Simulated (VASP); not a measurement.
# BiRh (P1) in VASP: single point with HSE06

Aim: the single point of BiRh with HSE06.

Program: VASP 6.6.1. These are calculated values, not measurements. Logs are shortened: lines on timing, memory, paths and dates and some standing lists are left out, and cuts for length are marked.

**1. The cell of the first run**

The typed cell holds 4 atoms: a = 4.577 Å, b = 4.577 Å, c = 6.584 Å, α = 69.68°, β = 69.62°, γ = 90.02°.

**2. Single point, HSE06, collinear spin, ferromagnetic start**

POSCAR reads:

```
BiRh
1.0
   -0.0007860000      4.5769550000     -0.0020800000
    4.5770850000     -0.0007860000      0.0005250000
    2.2874920000      2.2906880000     -5.7332530000
Rh Bi
2 2
Direct
    0.7566490000      0.2602150000      0.4993520000
    0.2478220000      0.7375730000      0.5010740000
    0.3847200000      0.3797350000      0.2413260000
    0.6312780000      0.6196530000      0.7540540000
```

INCAR.step1 reads:

```
PREC = Accurate ; ENCUT = 520
EDIFF = 1E-5 ; ISMEAR = -1
SIGMA = 0.1 ; LREAL = F
LASPH = T ; NELM = 150
ALGO = Normal ; ISIF = 2
LWAVE = T ; LCHARG = F
ISPIN = 2 ; MAGMOM = 0.2 0.2 0 0
LORBIT = 11 ; LMAXMIX = 4
GGA = PE ; NBANDS = 42
LUSENCCL = F
```

INCAR.step2 reads:

```
PREC = Accurate ; ENCUT = 520
EDIFF = 1E-6 ; ISMEAR = -1
SIGMA = 0.1 ; LREAL = F
LASPH = T ; NELM = 150
ALGO = Normal ; ISIF = 2
LWAVE = F ; LCHARG = F
ISPIN = 2 ; MAGMOM = 0.2 0.2 0 0
LORBIT = 11 ; LMAXMIX = 4
GGA = PE ; LHFCALC = T
HFSCREEN = 0.2079 ; PRECFOCK = Normal
ISTART = 1 ; NBANDS = 42
LUSENCCL = F
```

KPOINTS reads:

```
regular mesh
0
Gamma
  3 3 2
```

Potentials or basis: VASP PAW PBE potentials, release 64 (Rh_pv, Bi_d).

Run with:

```sh
$ cat potpaw_PBE.64/Rh_pv/POTCAR potpaw_PBE.64/Bi_d/POTCAR > POTCAR
$ cp INCAR.step1 INCAR
$ mpirun -np 1 vasp_std > vasp.out
$ cp INCAR.step2 INCAR
$ mpirun -np 1 vasp_std > vasp.out
```

OUTCAR:

```text
PREC = Accurate
   ENCUT = 520
   EDIFF = 1E-6
   ISMEAR = -1
   LREAL = F
   LASPH = T
   NELM = 150
   ISIF = 2
   ISPIN = 2
   LORBIT = 11
   GGA = PE
   LHFCALC = T
   HFSCREEN = 0.2079
   PRECFOCK = Normal
   ISTART = 1

 ion  position               nearest neighbor table
   1  0.757  0.260  0.499-   4 2.66   3 2.72   3 2.73   4 2.77   2 3.14   2 3.19   2 3.28   2 3.33

   2  0.248  0.738  0.501-   4 2.67   3 2.68   4 2.75   3 2.78   1 3.14   1 3.19   1 3.28   1 3.33

   3  0.385  0.380  0.241-   2 2.68   1 2.72   1 2.73   2 2.78   4 2.79
   4  0.631  0.620  0.754-   1 2.66   2 2.67   2 2.75   1 2.77   3 2.79

  LATTYP: Found a triclinic cell.
 ALAT       =     9.2320224697
 B/A-ratio  =     1.1084471657
 C/A-ratio  =     1.2418678892
 COS(alpha) =     0.0002011214
 COS(beta)  =     0.6209885253
 COS(gamma) =     0.7760632613

  Lattice vectors:

 A1 = (  -6.8645770000,  -2.2899020000,   5.7327280000)
 A2 = (  -9.1533840000,  -4.5753830000,   0.0010300000)
 A3 = (   0.0013150000,  -0.0052070000,  11.4649510000)

Analysis of symmetry for initial positions (statically):
=====================================================================
 Subroutine PRICEL returns:
 Original cell was already a primitive cell.

 Routine SETGRP: Setting up the symmetry group for a
 triclinic supercell.

 Subroutine GETGRP returns: Found  1 space group operations
 (whereof  1 operations were pure point group operations)
 out of a pool of  2 trial point group operations.

The static configuration has the point symmetry C_1 .

Analysis of symmetry for dynamics (positions and initial velocities):
=====================================================================
 Subroutine PRICEL returns:
 Original cell was already a primitive cell.

 Routine SETGRP: Setting up the symmetry group for a
 triclinic supercell.

 Subroutine GETGRP returns: Found  1 space group operations
 (whereof  1 operations were pure point group operations)
 out of a pool of  2 trial point group operations.

The dynamic configuration has the point symmetry C_1 .

Analysis of structural, dynamic, and magnetic symmetry:
=====================================================================
 Subroutine PRICEL returns:
 Original cell was already a primitive cell.

 Routine SETGRP: Setting up the symmetry group for a
 triclinic supercell.

 Subroutine GETGRP returns: Found  1 space group operations
 (whereof  1 operations were pure point group operations)
 out of a pool of  2 trial point group operations.

The overall configuration has the point symmetry C_1 .

 Subroutine INISYM returns: Found  1 space group operations
 (whereof  1 operations are pure point group operations),
 and found     1 'primitive' translations

----------------------------------------------------------------------------------------

                                     Primitive cell

  volume of cell :     120.0902

  direct lattice vectors                    reciprocal lattice vectors
    -0.000786000  4.576955000 -0.002080000     0.000027510  0.218525559  0.087321597
     4.577085000 -0.000786000  0.000525000     0.218469677  0.000077145  0.087197330
     2.287492000  2.290688000 -5.733253000     0.000019996 -0.000079273 -0.174444744

  length of vectors
     4.576955540  4.577085098  6.584076330     0.235326331  0.235228357  0.174444763

  position of ions in fractional coordinates (direct lattice)
[... 29 lines left out ...]

  Shift w.r.t. Gamma in fractional coordinates (k-lattice)
     0.000000000  0.000000000  0.000000000

 Subroutine IBZKPT returns following result:
 ===========================================

 Found     10 irreducible k-points:

 Following reciprocal coordinates:
            Coordinates               Weight
  0.000000  0.000000  0.000000      1.000000
  0.333333  0.000000  0.000000      2.000000
  0.000000  0.333333  0.000000      2.000000
  0.333333  0.333333  0.000000      2.000000
 -0.333333  0.333333  0.000000      2.000000
  0.000000  0.000000  0.500000      1.000000
  0.333333  0.000000  0.500000      2.000000
  0.000000  0.333333  0.500000      2.000000
  0.333333  0.333333  0.500000      2.000000
 -0.333333  0.333333  0.500000      2.000000
   k-points           NKPTS =     10   k-points in BZ     NKDIM =     18   number of bands    NBANDS=     42
   number of dos      NEDOS =    301   number of ions     NIONS =      4
   total plane-waves  NPLWV =  64800
   dimension x,y,z NGX =    36 NGY =   36 NGZ =   50
   dimension x,y,z NGXF=    72 NGYF=   72 NGZF=  100
   ions per type =               2   2
   NGX,Y,Z   is equivalent  to a cutoff of  13.08, 13.08, 12.62 a.u.
   NGXF,Y,Z  is equivalent  to a cutoff of  26.15, 26.15, 25.25 a.u.
 SYSTEM =  unknown system
   PREC   = accura    normal or accurate (medium, high low for compatibility)
   ISTART =      1    job   : 0-new  1-cont  2-samecut
   ICHARG =      0    charge: 1-file 2-atom 10-const
   ISPIN  =      2    spin polarized calculation?
   LNONCOLLINEAR =      F non collinear calculations
   LSORBIT =      F    spin-orbit coupling
   LASPH  =      T    aspherical Exc in radial PAW
   ENCUT  =  520.0 eV  38.22 Ry    6.18 a.u.   8.51  8.51 12.24*2*pi/ulx,y,z
   NELM   =    150;   NELMIN=  2; NELMDL=  0     # of ELM steps
   EDIFF  = 0.1E-05   stopping-criterion for ELM
   LREAL  =      F    real-space projection
   EDIFFG = 0.1E-04   stopping-criterion for IOM
   NSW    =      0    number of steps for IOM
   IBRION =     -1    ionic relax: 0-MD 1-quasi-New 2-CG
   NFREE  =      0    steps in history (QN), initial steepest desc. (CG)
   ISIF   =      2    stress and relaxation
   ISYM   =      3    0-nonsym 1-usesym 2-fastsym
   POTIM  = 0.5000    time-step for ionic-motion
   TEBEG  =    0.0;   TEEND  =   0.0 temperature during run
   PSTRESS=    0.0 pullay stress
   NELECT =      60.0000    total number of electrons
   NUPDOWN=      -1.0000    fix difference up-down
   EMIN   =  10.00;   EMAX   =-10.00  energy-range for DOS
   EFERMI =   0.00;   METHOD = LEGACY
   ISMEAR =    -1;   SIGMA  =   0.10  broadening in eV -4-tet -1-fermi 0-gaus
   EFERMI_NEDOS =   21; number of points for ismear=-14 and -15
   IALGO  =     38    algorithm
   IMIX   =      1    mixing-type and parameters
     AMIX     =   0.40;   BMIX     =  1.00
     AMIX_MAG =   1.60;   BMIX_MAG =  1.00
  volume/ion in A,a.u.               =      30.02       202.60
  Fermi-wavevector in a.u.,A,eV,Ry     =   1.299040  2.454830 22.959914  1.687506
  Thomas-Fermi vector in A             =   2.430330
   LORBIT       =     11    0 simple, 1 ext, 2 COOP (PROOUT), +10 PAW based schemes
   GGA     = PE    functional components
   LHFCALC =     T    Hartree Fock is set to
   PRECFOCK=normal    Normal, Fast or Accurate (Low or Medium for compatibility)
   ENCUT4O =  -1.0   cutoff for four orbital integrals eV
   NKREDX  =     1    reduce k-point grid by
   NKREDY  =     1    reduce k-point grid by
   NKREDZ  =     1    reduce k-point grid by
   AEXX    =    0.2500 exact exchange contribution
   HFSCREEN=    0.2079 screening length (either q_TF or 0.3 A-1)
   HFSCREENC=   0.2079 screening length for correlation (either q_TF or 0.3 A-1)
   ENCUTFOCK=  -1.0 apply spherical cutoff to Coloumb kernel
   IVDW    =     0    specifies the selected vdW correction
   LEPSILON=     F    determine dielectric tensor
   LRPA    =     F    only Hartree local field effects (RPA)
 spin polarized calculation
  energy-cutoff  :      520.00
  volume of cell :      120.09
 maximum number of plane-waves:      3278
 NGX is ok and might be reduce to    36
  NGX = 28; NGY = 28; NGZ = 40

 number of electron      60.0000000 magnetization      -0.0000278

 Free energy of the ion-electron system (eV)
  ---------------------------------------------------
  ext. energy  EPLUGINS =         0.00000000
  ---------------------------------------------------
  free energy    TOTEN  =       -25.56944424 eV

  energy without entropy =      -25.50197352  energy(sigma->0) =      -25.53570888

 E-fermi :   5.1189     XC(G=0):  -7.8501

 val. band max:        4.9985132181   @ k =  -0.3333   0.3333   0.0000
 cond. band min:       5.1727482149   @ k =   0.3333   0.3333   0.5000
 fundamental gap:      0.1742349969
 Fermi energy:         5.1188511843

 spin component 1

 k-point     1 :       0.0000    0.0000    0.0000
  band No.  band energies     occupation
      1     -43.7488      1.00000
      2     -43.7232      1.00000
      3     -43.6716      1.00000
      4     -43.6492      1.00000
      5     -43.4942      1.00000
      6     -43.4891      1.00000
[... 439 lines left out ...]
     41      14.9523      0.00000
     42      16.4335      0.00000
 Fermi energy:         5.1188511843

 spin component 2

 k-point     1 :       0.0000    0.0000    0.0000
  band No.  band energies     occupation
      1     -43.7488      1.00000
      2     -43.7232      1.00000
      3     -43.6716      1.00000
      4     -43.6492      1.00000
      5     -43.4942      1.00000
      6     -43.4891      1.00000
[... 439 lines left out ...]
     41      14.9523      0.00000
     42      16.4335      0.00000

------------------------ aborting loop because EDIFF is reached ----------------------------------------

  FORCE on cell =-STRESS in cart. coord.  units (eV):
  Direction    XX          YY          ZZ          XY          YZ          ZX
  --------------------------------------------------------------------------------------
  -------------------------------------------------------------------------------------
  Total       -7.2407695     -7.2380438      3.8095504      0.1957050      0.6608502     -0.4832999
  in kB      -96.6023267    -96.5659622     50.8249064      2.6109877      8.8166959     -6.4479185
  external PRESSURE =     -47.4477942 kB  Pullay stress =       0.0000000 kB

 VOLUME and BASIS-vectors are now :
 -----------------------------------------------------------------------------
  energy-cutoff  :      520.00
  volume of cell :      120.09
      direct lattice vectors                 reciprocal lattice vectors
    -0.000786000  4.576955000 -0.002080000     0.000027510  0.218525559  0.087321597
     4.577085000 -0.000786000  0.000525000     0.218469677  0.000077145  0.087197330
     2.287492000  2.290688000 -5.733253000     0.000019996 -0.000079273 -0.174444744

 POSITION                                       TOTAL-FORCE (eV/Angst)
 -----------------------------------------------------------------------------------
      2.33270      4.60680     -2.86435        -0.391859     -0.099334      0.087557
      4.52194      2.28149     -2.87291         0.342443      0.341619      0.120391
      2.28981      2.31335     -1.38418        -0.221575      0.022811     -2.762832
      4.56060      4.61615     -4.32417         0.270991     -0.265097      2.554884
 -----------------------------------------------------------------------------------
    total drift:                               -0.000100     -0.000060      0.000103

  FREE ENERGIE OF THE ION-ELECTRON SYSTEM (eV)
  ---------------------------------------------------
  free  energy   TOTEN  =       -25.5694442372 eV

  energy  without entropy=      -25.5019735192  energy(sigma->0) =      -25.53570888

 total charge

# of ion       s       p       d       tot
------------------------------------------
    1        0.271   6.149   7.374  13.794
    2        0.271   6.149   7.375  13.795
    3        1.512   1.459   9.965  12.936
    4        1.510   1.470   9.969  12.949
--------------------------------------------------
tot          3.565  15.228  34.682  53.475

 magnetization (x)

# of ion       s       p       d       tot
------------------------------------------
    1        0.000   0.000  -0.000  -0.000
    2        0.000   0.000  -0.000  -0.000
    3        0.000   0.000   0.000   0.000
    4        0.000   0.000   0.000   0.000
--------------------------------------------------
tot          0.000   0.000  -0.000  -0.000
```

Run time: 42 min. Hardware: 1 × NVIDIA H100 80GB with 1 thread of AMD EPYC 7R13 (Zen 3), shared host; peak memory 1.3 GiB.

Results:

```yaml
Free_energy: -25.5694 eV
Pressure: -4.7 GPa
Largest_force: 2.772 eV/Å
Band_gap_on_the_k_mesh: zero (filled and empty bands overlap)
Net_moment: 0.00 μB per cell
Valence_electrons_inside_the_program's_atomic_spheres: Rh 13.79; Bi 12.94, 12.95
```

Forces in eV/Å, atoms in the order of the input:
```
Rh  -0.392 -0.099  0.088
Rh   0.342  0.342  0.120
Bi  -0.222  0.023 -2.763
Bi   0.271 -0.265  2.555
```

Stress tensor (GPa, compression positive):
```
-9.66  0.26 -0.64
 0.26 -9.66  0.88
-0.64  0.88  5.08
```

Caveat: the k points lie up to 0.55 Å⁻¹ apart, too coarse for converged energies and pressures of a metal; the PAW data sets were made with another functional, which shifts forces and pressure a little; spin-orbit coupling is left out, which moves the levels of the heavy elements.

The gap in the log of VASP goes by the Fermi energy; the results here count the filled bands.